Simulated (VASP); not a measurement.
# WS2 in VASP: single point with PBEsol

Aim: the single point of WS2 with PBEsol.

Everything below comes from runs of VASP 6.6.1. Logs are shortened: lines on timing, memory, paths and dates and some standing lists are left out, and cuts for length are marked.

## Step 1: The cell of the first run

The cell holds a slab with vacuum, 30 atoms: a = 3.146 Å, b = 13.076 Å, c = 27.876 Å, α = 90.00°, β = 90.00°, γ = 96.91°.

## Step 2: Single point, PBEsol

Contents of INCAR:

```
ALGO = Normal
DIPOL = 0.5 0.5 0.496
EDIFF = 1E-7
ENCUT = 520
GGA = PS
IDIPOL = 3
ISIF = 2
ISMEAR = 0
ISYM = 0
LASPH = True
LCHARG = True
LDIPOL = True
LELF = True
LREAL = Auto
LUSENCCL = False
LVACPOTAV = True
LVHAR = True
LWAVE = False
NBANDS = 151
NELM = 80
PREC = Accurate
SIGMA = 0.05
```

Contents of KPOINTS:

```
k-points
0
Gamma
  9 2 1
```

Contents of POSCAR:

```
WS2
1.0
    3.1461313721      0.0000000000      0.0000000000
   -1.5730656861     12.9808956958      0.0000000000
    0.0000000000      0.0000000000     27.8756880144
S W
20 10
Direct
    0.2078984390      0.4157968781      0.2690516552
    0.8361576204      0.6723152408      0.2767307768
    0.0898289587      0.1796579174      0.2926582489
    0.4762551305      0.9525102610      0.3486890155
    0.7299264688      0.4598529376      0.3646164875
    0.3581856501      0.7163713003      0.3722956092
    0.6118569884      0.2237139768      0.3882230812
    0.9982831602      0.9965663204      0.4442538478
    0.2519544985      0.5039089970      0.4601813199
    0.8802136799      0.7604273597      0.4678604415
    0.1338850181      0.2677700363      0.4837879135
    0.5203111899      0.0406223799      0.5398186801
    0.7739825282      0.5479650565      0.5557461522
    0.4022417096      0.8044834192      0.5634252738
    0.6559130479      0.3118260958      0.5793527459
    0.0423392197      0.0846784393      0.6353835125
    0.2960105580      0.5920211159      0.6513109845
    0.9242697393      0.8485394786      0.6589901062
    0.1779410776      0.3558821552      0.6749175782
    0.5643672494      0.1287344988      0.7309483448
    0.6562063754      0.3124127509      0.3127098961
    0.9098777137      0.8197554275      0.3286373682
    0.1782344052      0.3564688104      0.4082747285
    0.4319057435      0.8638114869      0.4242022005
    0.7002624349      0.4005248698      0.5038395608
    0.9539337732      0.9078675464      0.5197670329
    0.2222904646      0.4445809293      0.5994043931
    0.4759618029      0.9519236058      0.6153318652
    0.7443184944      0.4886369887      0.6949692255
    0.9979898326      0.9959796653      0.7108966975
```

Potentials or basis: VASP PAW PBE potentials, release 64 (S, W_sv).

Launch:

```console
> cat potpaw_PBE.64/S/POTCAR potpaw_PBE.64/W_sv/POTCAR > POTCAR
> mpirun -np 1 vasp_std > vasp.out
```

OUTCAR:

```text
EDIFF = 1E-7
   ENCUT = 520
   GGA = PS
   ISIF = 2
   ISMEAR = 0
   ISYM = 0
   LASPH = True
   LREAL = Auto
   NELM = 80
   PREC = Accurate

 ion  position               nearest neighbor table
   1  0.208  0.416  0.269-  21 2.40  21 2.40
   2  0.836  0.672  0.277-  22 2.40
   3  0.090  0.180  0.293-  21 2.40  21 2.40
   4  0.476  0.953  0.349-  24 2.40  22 2.40  22 2.40
   5  0.730  0.460  0.365-  23 2.40  23 2.40  21 2.40
   6  0.358  0.716  0.372-  24 2.40  22 2.40  22 2.40
   7  0.612  0.224  0.388-  23 2.40  23 2.40  21 2.40
   8  0.998  0.997  0.444-  24 2.40  24 2.40  26 2.40
   9  0.252  0.504  0.460-  25 2.40  25 2.40  23 2.40
[... 8 lines left out ...]
  18  0.924  0.849  0.659-  30 2.40  28 2.40  28 2.40
  19  0.178  0.356  0.675-  29 2.40  29 2.40  27 2.40
  20  0.564  0.129  0.731-  30 2.40  30 2.40
  21  0.656  0.312  0.313-   1 2.40   1 2.40   3 2.40   3 2.40   5 2.40   7 2.40  23 3.15  23 3.15

  22  0.910  0.820  0.329-   4 2.40   4 2.40   6 2.40   6 2.40   2 2.40  24 3.15  24 3.15
  23  0.178  0.356  0.408-  11 2.40   9 2.40   5 2.40   5 2.40   7 2.40   7 2.40  25 3.15  25 3.15
                            21 3.15  21 3.15
  24  0.432  0.864  0.424-   6 2.40   4 2.40   8 2.40   8 2.40  10 2.40  10 2.40  22 3.15  22 3.15
                            26 3.15  26 3.15
  25  0.700  0.401  0.504-   9 2.40   9 2.40  11 2.40  11 2.40  15 2.40  13 2.40  23 3.15  23 3.15
                            27 3.15  27 3.15
  26  0.954  0.908  0.520-  14 2.40  14 2.40  12 2.40  12 2.40   8 2.40  10 2.40  28 3.15  28 3.15
                            24 3.15  24 3.15
  27  0.222  0.445  0.599-  13 2.40  13 2.40  15 2.40  15 2.40  17 2.40  19 2.40  25 3.15  25 3.15
                            29 3.15  29 3.15
  28  0.476  0.952  0.615-  14 2.40  16 2.40  16 2.40  18 2.40  18 2.40  12 2.40  26 3.15  26 3.15
                            30 3.15  30 3.15
  29  0.744  0.489  0.695-  19 2.40  19 2.40  17 2.40  17 2.40  27 3.15  27 3.15
  30  0.998  0.996  0.711-  16 2.40  18 2.40  20 2.40  20 2.40  28 3.15  28 3.15

IMPORTANT INFORMATION: All symmetrisations will be switched off!
NOSYMM: (Re-)initialisation of all symmetry stuff for point group C_1.

----------------------------------------------------------------------------------------

                                     Primitive cell

  volume of cell :    1138.4320

  direct lattice vectors                    reciprocal lattice vectors
     3.146131372  0.000000000  0.000000000     0.317850681  0.038518143 -0.000000000
    -1.573065686 12.980895696  0.000000000     0.000000000  0.077036287  0.000000000
     0.000000000  0.000000000 27.875688014     0.000000000 -0.000000000  0.035873554

  length of vectors
     3.146131372 13.075862829 27.875688014     0.320176050  0.077036287  0.035873554

  position of ions in fractional coordinates (direct lattice)
     0.207898439  0.415796878  0.269051655
     0.836157620  0.672315241  0.276730777
     0.089828959  0.179657917  0.292658249
     0.476255131  0.952510261  0.348689015
     0.729926469  0.459852938  0.364616488
     0.358185650  0.716371300  0.372295609
[... 22 lines left out ...]
     0.744318494  0.488636989  0.694969226
     0.997989833  0.995979665  0.710896697

  ion indices of the primitive-cell ions
   primitive index   ion index
                 1           1
                 2           2
                 3           3
                 4           4
                 5           5
                 6           6
[... 22 lines left out ...]
                29          29
                30          30

----------------------------------------------------------------------------------------

 KPOINTS: k-points

Automatic generation of k-mesh.
 Grid dimensions read from file:
 generate k-points for:    9    2    1

 Generating k-lattice:

  Cartesian coordinates                     Fractional coordinates (reciprocal lattice)
     0.035316742  0.004279794 -0.000000000     0.111111111  0.000000000  0.000000000
     0.000000000  0.038518143  0.000000000     0.000000000  0.500000000  0.000000000
     0.000000000 -0.000000000  0.035873554     0.000000000  0.000000000  1.000000000

  Length of vectors
     0.035575117  0.038518143  0.035873554

  Shift w.r.t. Gamma in fractional coordinates (k-lattice)
     0.000000000  0.000000000  0.000000000

 -----------------------------------------------------------------------------
|                                                                             |
|           W    W    AA    RRRRR   N    N  II  N    N   GGGG   !!!           |
|           W    W   A  A   R    R  NN   N  II  NN   N  G    G  !!!           |
|           W    W  A    A  R    R  N N  N  II  N N  N  G       !!!           |
|           W WW W  AAAAAA  RRRRR   N  N N  II  N  N N  G  GGG   !            |
|           WW  WW  A    A  R   R   N   NN  II  N   NN  G    G                |
|           W    W  A    A  R    R  N    N  II  N    N   GGGG   !!!           |
|                                                                             |
|     Your reciprocal lattice and k-lattice belong to different lattice       |
|     classes:                                                                |
|                                                                             |
|        The reciprocal lattice is base centered orthorhombic,                |
|        whereas your k-lattice is simple monoclinic.                         |
|                                                                             |
|     Results are often still useful ...                                      |
|                                                                             |
 -----------------------------------------------------------------------------

 WARNING: IBZKPT: internal override: KBLOWUP is changed to .FALSE.
      ... skipping the blow-up phase ...

 Subroutine IBZKPT returns following result:
 ===========================================

 Found     10 irreducible k-points:

 Following reciprocal coordinates:
            Coordinates               Weight
  0.000000  0.000000  0.000000      1.000000
  0.111111  0.000000  0.000000      2.000000
  0.222222  0.000000  0.000000      2.000000
  0.333333  0.000000  0.000000      2.000000
  0.444444  0.000000  0.000000      2.000000
  0.000000  0.500000  0.000000      1.000000
  0.111111  0.500000  0.000000      2.000000
  0.222222  0.500000  0.000000      2.000000
  0.333333  0.500000  0.000000      2.000000
  0.444444  0.500000  0.000000      2.000000
   k-points           NKPTS =     10   k-points in BZ     NKDIM =     10   number of bands    NBANDS=    151
   number of dos      NEDOS =    301   number of ions     NIONS =     30
   total plane-waves  NPLWV = 493920
   dimension x,y,z NGX =    24 NGY =   98 NGZ =  210
   dimension x,y,z NGXF=    48 NGYF=  196 NGZF=  420
   ions per type =              20  10
   NGX,Y,Z   is equivalent  to a cutoff of  12.68, 12.46, 12.52 a.u.
   NGXF,Y,Z  is equivalent  to a cutoff of  25.36, 24.92, 25.05 a.u.
 SYSTEM =  unknown system
   PREC   = accura    normal or accurate (medium, high low for compatibility)
   ISTART =      0    job   : 0-new  1-cont  2-samecut
   ICHARG =      2    charge: 1-file 2-atom 10-const
   ISPIN  =      1    spin polarized calculation?
   LNONCOLLINEAR =      F non collinear calculations
   LSORBIT =      F    spin-orbit coupling
   LASPH  =      T    aspherical Exc in radial PAW
   ENCUT  =  520.0 eV  38.22 Ry    6.18 a.u.   5.85 24.31 51.83*2*pi/ulx,y,z
   NELM   =     80;   NELMIN=  2; NELMDL= -5     # of ELM steps
   EDIFF  = 0.1E-06   stopping-criterion for ELM
   LREAL  =      T    real-space projection
   EDIFFG = 0.1E-05   stopping-criterion for IOM
   NSW    =      0    number of steps for IOM
   IBRION =     -1    ionic relax: 0-MD 1-quasi-New 2-CG
   NFREE  =      0    steps in history (QN), initial steepest desc. (CG)
   ISIF   =      2    stress and relaxation
   ISYM   =      0    0-nonsym 1-usesym 2-fastsym
   POTIM  = 0.5000    time-step for ionic-motion
   TEBEG  =    0.0;   TEEND  =   0.0 temperature during run
   PSTRESS=    0.0 pullay stress
   NELECT =     260.0000    total number of electrons
   NUPDOWN=      -1.0000    fix difference up-down
   EMIN   =  10.00;   EMAX   =-10.00  energy-range for DOS
   EFERMI =   0.00;   METHOD = LEGACY
   ISMEAR =     0;   SIGMA  =   0.05  broadening in eV -4-tet -1-fermi 0-gaus
   EFERMI_NEDOS =   21; number of points for ismear=-14 and -15
   IALGO  =     38    algorithm
   IMIX   =      4    mixing-type and parameters
     AMIX     =   0.40;   BMIX     =  1.00
     AMIX_MAG =   1.60;   BMIX_MAG =  1.00
  volume/ion in A,a.u.               =      37.95       256.08
  Fermi-wavevector in a.u.,A,eV,Ry     =   1.000684  1.891018 13.624442  1.001368
  Thomas-Fermi vector in A             =   2.133056
   LORBIT       =      0    0 simple, 1 ext, 2 COOP (PROOUT), +10 PAW based schemes
   GGA     = PS    functional components
   LHFCALC =     F    Hartree Fock is set to
   AEXX    =    0.0000 exact exchange contribution
   IVDW    =     0    specifies the selected vdW correction
   LEPSILON=     F    determine dielectric tensor
   LRPA    =     F    only Hartree local field effects (RPA)
 non-spin polarized calculation
 Gauss-broadening in eV      SIGMA  =   0.05
  energy-cutoff  :      520.00
  volume of cell :     1138.43
 maximum number of plane-waves:     30740
 NGX is ok and might be reduce to    24

 dipolmoment           0.000000      0.000000      3.327606 electrons x Angstroem

 number of electron     260.0000002 magnetization

 dipolmoment           0.000000      0.000000     -0.314957 electrons x Angstroem

 Free energy of the ion-electron system (eV)
  ---------------------------------------------------
  ext. energy  EPLUGINS =         0.00000000
  ---------------------------------------------------
  free energy    TOTEN  =      -240.80114906 eV

  energy without entropy =     -240.77340190  energy(sigma->0) =     -240.78727548

 E-fermi :   0.4918     XC(G=0):  -5.8327

 val. band max:        0.4807286760   @ k =   0.0000   0.0000   0.0000
 cond. band min:       0.4973724731   @ k =   0.1111   0.0000   0.0000
 fundamental gap:      0.0166437971
 Fermi energy:         0.4918288444

 k-point     1 :       0.0000    0.0000    0.0000
  band No.  band energies     occupation
      1     -74.0676      2.00000
      2     -74.0001      2.00000
      3     -73.9708      2.00000
      4     -73.9530      2.00000
      5     -73.9434      2.00000
      6     -73.8815      2.00000
[... 134 lines left out ...]
    141       2.7516      0.00000
    142       2.7681      0.00000

 k-point     2 :       0.1111    0.0000    0.0000
  band No.  band energies     occupation
      1     -74.0665      2.00000
      2     -73.9990      2.00000
      3     -73.9695      2.00000
      4     -73.9517      2.00000
      5     -73.9423      2.00000
      6     -73.8804      2.00000
[... 1294 lines left out ...]
    141       2.7455      0.00000
    142       2.9403      0.00000
 [bands above 142 left out]

------------------------ aborting loop because EDIFF is reached ----------------------------------------

  FORCE on cell =-STRESS in cart. coord.  units (eV):
  Direction    XX          YY          ZZ          XY          YZ          ZX
  --------------------------------------------------------------------------------------
  -------------------------------------------------------------------------------------
  Total      -16.3233151    -13.5838047     -5.2280804      0.0289997     -1.3214261     -0.0027629
  in kB      -22.9726893    -19.1172272     -7.3577619      0.0408128     -1.8597149     -0.0038884
  external PRESSURE =     -16.4825594 kB  Pullay stress =       0.0000000 kB

 VOLUME and BASIS-vectors are now :
 -----------------------------------------------------------------------------
  energy-cutoff  :      520.00
  volume of cell :     1138.43
      direct lattice vectors                 reciprocal lattice vectors
     3.146131372  0.000000000  0.000000000     0.317850681  0.038518143 -0.000000000
    -1.573065686 12.980895696  0.000000000     0.000000000  0.077036287  0.000000000
     0.000000000  0.000000000 27.875688014     0.000000000 -0.000000000  0.035873554

 POSITION                                       TOTAL-FORCE (eV/Angst)
 -----------------------------------------------------------------------------------
     -0.00000      5.39742      7.50000        -0.001149     -0.661945      0.147299
      1.57307      8.72725      7.71406        -0.001762      2.085458      0.255069
     -0.00000      2.33212      8.15805         0.001619      0.665697     -0.172811
     -0.00000     12.36444      9.71995         0.001532      0.327961     -1.206235
      1.57307      5.96930     10.16394         0.001934     -0.009227     -0.059129
     -0.00000      9.29914     10.37800        -0.001343      0.737840     -0.204419
[... 22 lines left out ...]
      1.57307      6.34295     19.37275        -0.000239     -0.377521     -1.852036
      1.57307     12.92871     19.81673         0.001124      2.727043     -2.395240
 -----------------------------------------------------------------------------------
    total drift:                                0.007228     -0.008105     -0.001257

  FREE ENERGIE OF THE ION-ELECTRON SYSTEM (eV)
  ---------------------------------------------------
  free  energy   TOTEN  =      -240.8011490603 eV

  energy  without entropy=     -240.7734019037  energy(sigma->0) =     -240.78727548

 vacuum level on the upper side and lower side of the slab         5.167         6.563
```

Run time: 13 min. Hardware: 1 × NVIDIA H100 80GB with 1 thread of AMD EPYC 7R13 (Zen 3), shared host; peak memory 2.4 GiB.

What came out:

- Free energy: -240.8011 eV
- Largest force: 3.630 eV/Å
- Band gap on the k mesh: zero (bands 130 and 131 overlap by 0.24 eV)

Forces on the atoms (eV/Å):
```
S   -0.001 -0.662  0.147
S   -0.002  2.085  0.255
S    0.002  0.666 -0.173
S    0.002  0.328 -1.206
S    0.002 -0.009 -0.059
S   -0.001  0.738 -0.204
S   -0.002  0.013 -0.022
S    0.000  0.069  0.003
S    0.000 -0.005 -0.051
S    0.001 -0.039 -0.060
S    0.000 -0.024 -0.020
S    0.000  0.076 -0.010
S   -0.001 -0.015  0.020
S    0.000 -0.046  0.006
S    0.000  0.006  0.021
S   -0.001 -0.499  0.859
S    0.001 -0.059  1.080
S    0.000 -0.017  0.922
S    0.000  0.442  0.922
S   -0.001 -2.151  0.493
W   -0.002  0.009 -0.026
W    0.007 -3.259  0.906
W    0.000  0.035  0.134
W    0.000 -0.015  0.272
W    0.000  0.032  0.069
W   -0.002  0.009  0.003
W    0.001  0.016 -0.136
W   -0.001 -0.072  0.101
W    0.000 -0.378 -1.852
W    0.001  2.727 -2.395
```

Levels at points of the mesh, in eV from the Fermi level:
| k point | band 128 | band 129 | band 130 | band 131 | band 132 | band 133 |
| --- | --- | --- | --- | --- | --- | --- |
| (0.00, 0.00, 0.00) | -0.12 | -0.04 | -0.01 | 0.02 | 0.12 | 0.56 |
| (0.00, 0.50, 0.00) | -0.17 | -0.09 | -0.03 | 0.01 | 0.12 | 0.57 |

Caveat: the PAW data sets were made with another functional, which shifts forces and pressure a little; spin-orbit coupling is left out, which moves the levels of the heavy elements.
